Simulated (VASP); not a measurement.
# Sb in VASP: single point with PBE

Aim: the single point of Sb with PBE.

Program: VASP 6.6.1. These are calculated values, not measurements. Logs are shortened: lines on timing, memory, paths and dates and some standing lists are left out, and cuts for length are marked.

## (1) The cell of the first run

The cell holds a sheet with vacuum, 2 atoms: a = 4.059 Å, b = 4.059 Å, c = 17.653 Å, α = 90.00°, β = 90.00°, γ = 120.00°.

## (2) Single point, PBE

Input file INCAR:

```
SYSTEM = Sb
ALGO = Normal
DIPOL = 0.5 0.5 0.500
EDIFF = 1E-6
ENCUT = 400
GGA = PE
GGA_COMPAT = .False.
IDIPOL = 3
ISIF = 2
ISMEAR = 0
LASPH = .True.
LCHARG = .True.
LDIPOL = .True.
LELF = .True.
LREAL = .False.
LVACPOTAV = .True.
LVHAR = .True.
LWAVE = .False.
NBANDS = 12
NELM = 120
NELMDL = -8
PREC = Accurate
SIGMA = 0.03
```

Input file KPOINTS:

```
k-points
0
Gamma
  12 12 1
  0 0 0
```

Input file POSCAR:

```
Sb
1.0
    4.0586067891      0.0000000000      0.0000000000
   -2.0293033945      3.5148565833      0.0000000000
    0.0000000000      0.0000000000     17.6528263837
Sb
2
Direct
    0.3333333333      0.6666666667      0.4531852195
    0.6666666667      0.3333333333      0.5468147805
```

Potentials or basis: VASP PAW PBE potentials, release 64 (Sb).

On the command line:

```sh
$ cat potpaw_PBE.64/Sb/POTCAR > POTCAR
$ mpirun -np 1 vasp_std > vasp.out
```

OUTCAR:

```text
SYSTEM = Sb
   EDIFF = 1E-6
   ENCUT = 400
   GGA = PE
   ISIF = 2
   ISMEAR = 0
   LASPH = .True.
   LREAL = .False.
   NELM = 120
   NELMDL = -8
   PREC = Accurate

 ion  position               nearest neighbor table
   1  0.333  0.667  0.453-   2 2.87   2 2.87   2 2.87
   2  0.667  0.333  0.547-   1 2.87   1 2.87   1 2.87

  LATTYP: Found a hexagonal cell.
 ALAT       =     4.0586067891
 C/A-ratio  =     4.3494793413

  Lattice vectors:

 A1 = (   4.0586067891,   0.0000000000,   0.0000000000)
 A2 = (  -2.0293033945,   3.5148565833,   0.0000000000)
 A3 = (   0.0000000000,   0.0000000000,  17.6528263837)

Analysis of symmetry for initial positions (statically):
=====================================================================
 Subroutine PRICEL returns:
 Original cell was already a primitive cell.

 Routine SETGRP: Setting up the symmetry group for a
 hexagonal supercell.

 Subroutine GETGRP returns: Found 12 space group operations
 (whereof 12 operations were pure point group operations)
 out of a pool of 24 trial point group operations.

The static configuration has the point symmetry D_3d.

Analysis of symmetry for dynamics (positions and initial velocities):
=====================================================================
 Subroutine PRICEL returns:
 Original cell was already a primitive cell.

 Routine SETGRP: Setting up the symmetry group for a
 hexagonal supercell.

 Subroutine GETGRP returns: Found 12 space group operations
 (whereof 12 operations were pure point group operations)
 out of a pool of 24 trial point group operations.

The dynamic configuration has the point symmetry D_3d.

 Subroutine INISYM returns: Found 12 space group operations
 (whereof 12 operations are pure point group operations),
 and found     1 'primitive' translations

----------------------------------------------------------------------------------------

                                     Primitive cell

  volume of cell :     251.8250

  direct lattice vectors                    reciprocal lattice vectors
     4.058606789  0.000000000  0.000000000     0.246389969  0.142253315  0.000000000
    -2.029303394  3.514856583  0.000000000     0.000000000  0.284506630  0.000000000
     0.000000000  0.000000000 17.652826384     0.000000000  0.000000000  0.056648152

  length of vectors
     4.058606789  4.058606789 17.652826384     0.284506630  0.284506630  0.056648152

  position of ions in fractional coordinates (direct lattice)
     0.333333333  0.666666667  0.453185219
     0.666666667  0.333333333  0.546814780

  ion indices of the primitive-cell ions
   primitive index   ion index
                 1           1
                 2           2

----------------------------------------------------------------------------------------

 KPOINTS: k-points

Automatic generation of k-mesh.
 Grid dimensions read from file:
 generate k-points for:   12   12    1

 Generating k-lattice:

  Cartesian coordinates                     Fractional coordinates (reciprocal lattice)
     0.020532497  0.011854443  0.000000000     0.083333333  0.000000000  0.000000000
     0.000000000  0.023708886  0.000000000     0.000000000  0.083333333  0.000000000
     0.000000000  0.000000000  0.056648152     0.000000000  0.000000000  1.000000000

  Length of vectors
     0.023708886  0.023708886  0.056648152

  Shift w.r.t. Gamma in fractional coordinates (k-lattice)
     0.000000000  0.000000000  0.000000000

 Subroutine IBZKPT returns following result:
 ===========================================

 Found     19 irreducible k-points:

 Following reciprocal coordinates:
            Coordinates               Weight
  0.000000  0.000000  0.000000      1.000000
  0.083333  0.000000  0.000000      6.000000
  0.166667  0.000000  0.000000      6.000000
  0.250000  0.000000  0.000000      6.000000
  0.333333  0.000000  0.000000      6.000000
  0.416667  0.000000  0.000000      6.000000
[... 11 lines left out ...]
  0.333333  0.250000  0.000000     12.000000
  0.333333  0.333333  0.000000      2.000000
   k-points           NKPTS =     19   k-points in BZ     NKDIM =     19   number of bands    NBANDS=     12
   number of dos      NEDOS =    301   number of ions     NIONS =      2
   total plane-waves  NPLWV =  94080
   dimension x,y,z NGX =    28 NGY =   28 NGZ =  120
   dimension x,y,z NGXF=    56 NGYF=   56 NGZF=  240
   ions per type =               2
   NGX,Y,Z   is equivalent  to a cutoff of  11.47, 11.47, 11.30 a.u.
   NGXF,Y,Z  is equivalent  to a cutoff of  22.94, 22.94, 22.60 a.u.
 SYSTEM =  Sb
   PREC   = accura    normal or accurate (medium, high low for compatibility)
   ISTART =      0    job   : 0-new  1-cont  2-samecut
   ICHARG =      2    charge: 1-file 2-atom 10-const
   ISPIN  =      1    spin polarized calculation?
   LNONCOLLINEAR =      F non collinear calculations
   LSORBIT =      F    spin-orbit coupling
   LASPH  =      T    aspherical Exc in radial PAW
   ENCUT  =  400.0 eV  29.40 Ry    5.42 a.u.   6.62  6.62 28.79*2*pi/ulx,y,z
   NELM   =    120;   NELMIN=  2; NELMDL= -8     # of ELM steps
   EDIFF  = 0.1E-05   stopping-criterion for ELM
   LREAL  =      F    real-space projection
   EDIFFG = 0.1E-04   stopping-criterion for IOM
   NSW    =      0    number of steps for IOM
   IBRION =     -1    ionic relax: 0-MD 1-quasi-New 2-CG
   NFREE  =      0    steps in history (QN), initial steepest desc. (CG)
   ISIF   =      2    stress and relaxation
   ISYM   =      2    0-nonsym 1-usesym 2-fastsym
   POTIM  = 0.5000    time-step for ionic-motion
   TEBEG  =    0.0;   TEEND  =   0.0 temperature during run
   PSTRESS=    0.0 pullay stress
   NELECT =      10.0000    total number of electrons
   NUPDOWN=      -1.0000    fix difference up-down
   EMIN   =  10.00;   EMAX   =-10.00  energy-range for DOS
   EFERMI =   0.00;   METHOD = LEGACY
   ISMEAR =     0;   SIGMA  =   0.03  broadening in eV -4-tet -1-fermi 0-gaus
   EFERMI_NEDOS =   21; number of points for ismear=-14 and -15
   IALGO  =     38    algorithm
   IMIX   =      4    mixing-type and parameters
     AMIX     =   0.40;   BMIX     =  1.00
     AMIX_MAG =   1.60;   BMIX_MAG =  1.00
  volume/ion in A,a.u.               =     125.91       849.70
  Fermi-wavevector in a.u.,A,eV,Ry     =   0.558524  1.055457  4.244326  0.311949
  Thomas-Fermi vector in A             =   1.593584
   LORBIT       =      0    0 simple, 1 ext, 2 COOP (PROOUT), +10 PAW based schemes
   GGA     = PE    functional components
   LHFCALC =     F    Hartree Fock is set to
   AEXX    =    0.0000 exact exchange contribution
   IVDW    =     0    specifies the selected vdW correction
   LEPSILON=     F    determine dielectric tensor
   LRPA    =     F    only Hartree local field effects (RPA)
 non-spin polarized calculation
 Gauss-broadening in eV      SIGMA  =   0.03
  energy-cutoff  :      400.00
  volume of cell :      251.82
 maximum number of plane-waves:      4629
 NGX is ok and might be reduce to    28

 number of electron      10.0000000 magnetization

 dipolmoment           0.000000      0.000000      0.000000 electrons x Angstroem

 number of electron       9.9999999 magnetization

 dipolmoment           0.000000      0.000000     -0.000000 electrons x Angstroem

 Free energy of the ion-electron system (eV)
  ---------------------------------------------------
  ext. energy  EPLUGINS =         0.00000000
  ---------------------------------------------------
  free energy    TOTEN  =        -8.09812714 eV

  energy without entropy =       -8.09812714  energy(sigma->0) =       -8.09812714

 E-fermi :  -1.7946     XC(G=0):  -3.0821

 val. band max:       -1.9751735008   @ k =   0.0000   0.0000   0.0000
 cond. band min:      -0.8124448179   @ k =   0.3333   0.0000   0.0000
 fundamental gap:      1.1627286829
 Fermi energy:        -1.7945863213

 k-point     1 :       0.0000    0.0000    0.0000
  band No.  band energies     occupation
      1     -13.5193      2.00000
      2      -8.4388      2.00000
      3      -2.7844      2.00000
      4      -1.9752      2.00000
      5      -1.9752      2.00000
      6      -0.3233      0.00000
      7       0.8221      0.00000
      8       0.8221      0.00000
      9       2.2216      0.00000
     10       2.3922      0.00000
     11       3.5328      0.00000
     12       4.2282      0.00000

 k-point     2 :       0.0833    0.0000    0.0000
  band No.  band energies     occupation
      1     -13.4425      2.00000
      2      -8.4282      2.00000
      3      -2.7474      2.00000
      4      -2.7347      2.00000
      5      -2.1561      2.00000
      6       0.1532      0.00000
      7       0.7428      0.00000
      8       0.9926      0.00000
      9       2.3327      0.00000
     10       2.4787      0.00000
     11       3.6068      0.00000
     12       4.3147      0.00000

 k-point     3 :       0.1667    0.0000    0.0000
  band No.  band energies     occupation
      1     -13.2142      2.00000
      2      -8.4311      2.00000
      3      -3.8700      2.00000
      4      -2.6639      2.00000
      5      -2.5550      2.00000
      6      -0.2328      0.00000
      7       1.3150      0.00000
      8       1.3534      0.00000
      9       2.5757      0.00000
     10       2.7518      0.00000
     11       3.7611      0.00000
     12       4.4678      0.00000

 k-point     4 :       0.2500    0.0000    0.0000
  band No.  band energies     occupation
      1     -12.8434      2.00000
      2      -8.5622      2.00000
      3      -4.7637      2.00000
      4      -2.9757      2.00000
      5      -2.6646      2.00000
      6      -0.7100      0.00000
      7       1.4547      0.00000
      8       1.5278      0.00000
      9       2.8113      0.00000
     10       3.1402      0.00000
     11       3.9948      0.00000
     12       4.6886      0.00000

 k-point     5 :       0.3333    0.0000    0.0000
  band No.  band energies     occupation
      1     -12.3529      2.00000
      2      -8.9587      2.00000
      3      -5.1890      2.00000
      4      -3.3172      2.00000
      5      -2.9377      2.00000
      6      -0.8124      0.00000
      7       1.0086      0.00000
      8       1.5792      0.00000
      9       3.2883      0.00000
     10       3.4073      0.00000
     11       4.0949      0.00000
     12       5.0827      0.00000
[... 153 lines left out ...]
      1     -11.2709      2.00000
      2     -10.0056      2.00000
      3      -5.2708      2.00000
      4      -4.2205      2.00000
      5      -3.5992      2.00000
      6      -0.0845      0.00000
      7       0.9323      0.00000
      8       1.1895      0.00000
      9       3.4053      0.00000
     10       5.0938      0.00000
     11       5.2703      0.00000
     12       5.3873      0.00000

 k-point    17 :       0.2500    0.2500    0.0000
  band No.  band energies     occupation
      1     -11.6248      2.00000
      2      -9.5811      2.00000
      3      -5.1759      2.00000
      4      -4.6663      2.00000
      5      -3.1655      2.00000
      6      -0.1186      0.00000
      7       0.6540      0.00000
      8       1.9037      0.00000
      9       4.1282      0.00000
     10       4.2795      0.00000
     11       4.7111      0.00000
     12       4.7982      0.00000

 k-point    18 :       0.3333    0.2500    0.0000
  band No.  band energies     occupation
      1     -11.1023      2.00000
      2     -10.0978      2.00000
      3      -5.5175      2.00000
      4      -4.2903      2.00000
      5      -3.5692      2.00000
      6      -0.4477      0.00000
      7       1.1310      0.00000
      8       1.6668      0.00000
      9       4.2580      0.00000
     10       4.7646      0.00000
     11       5.0664      0.00000
     12       5.4938      0.00000

 k-point    19 :       0.3333    0.3333    0.0000
  band No.  band energies     occupation
      1     -10.5868      2.00000
      2     -10.5868      2.00000
      3      -5.6974      2.00000
      4      -3.9203      2.00000
      5      -3.9203      2.00000
      6      -0.6592      0.00000
      7       1.5246      0.00000
      8       1.5246      0.00000
      9       4.5297      0.00000
     10       5.3552      0.00000
     11       5.3552      0.00000
     12       5.8105      0.00000

------------------------ aborting loop because EDIFF is reached ----------------------------------------

  FORCE on cell =-STRESS in cart. coord.  units (eV):
  Direction    XX          YY          ZZ          XY          YZ          ZX
  --------------------------------------------------------------------------------------
  -------------------------------------------------------------------------------------
  Total        0.6253337      0.6253337      0.2076647      0.0000000      0.0000000      0.0000000
  in kB        3.9785388      3.9785388      1.3212176      0.0000000      0.0000000      0.0000000
  external PRESSURE =       3.0927650 kB  Pullay stress =       0.0000000 kB

 VOLUME and BASIS-vectors are now :
 -----------------------------------------------------------------------------
  energy-cutoff  :      400.00
  volume of cell :      251.82
      direct lattice vectors                 reciprocal lattice vectors
     4.058606789  0.000000000  0.000000000     0.246389969  0.142253315  0.000000000
    -2.029303394  3.514856583  0.000000000     0.000000000  0.284506630  0.000000000
     0.000000000  0.000000000 17.652826384     0.000000000  0.000000000  0.056648152

 POSITION                                       TOTAL-FORCE (eV/Angst)
 -----------------------------------------------------------------------------------
     -0.00000      2.34324      8.00000        -0.000000     -0.000000     -0.128706
      2.02930      1.17162      9.65283         0.000000      0.000000      0.128706
 -----------------------------------------------------------------------------------
    total drift:                               -0.000000     -0.000000     -0.000000

  FREE ENERGIE OF THE ION-ELECTRON SYSTEM (eV)
  ---------------------------------------------------
  free  energy   TOTEN  =        -8.0981271381 eV

  energy  without entropy=       -8.0981271381  energy(sigma->0) =       -8.09812714

 vacuum level on the upper side and lower side of the slab         2.735         2.735
```

Run time: 67 s. Hardware: 1 thread of Intel Xeon 8481C, shared host; peak memory 0.26 GiB.

Results:

* Free energy: -8.0981 eV
* Largest force: 0.129 eV/Å
* Band gap on the k mesh: 1.16 eV (least direct gap 1.65 eV)

Forces in eV/Å, atoms in the order of the input:
```
Sb   0.000  0.000 -0.129
Sb   0.000  0.000  0.129
```

Levels at points of the mesh, in eV from the valence-band top:
```csv
k point,band 2,band 3,band 4,band 5,band 6,band 7,band 8,band 9
"(0.00, 0.00, 0.00)",-6.46,-0.81,0.00,0.00,1.65,2.80,2.80,4.20
"(0.50, 0.00, 0.00)",-7.91,-3.13,-1.64,-1.63,1.56,2.29,3.52,4.92
```

Caveat: spin-orbit coupling is left out, which moves the levels of the heavy elements.
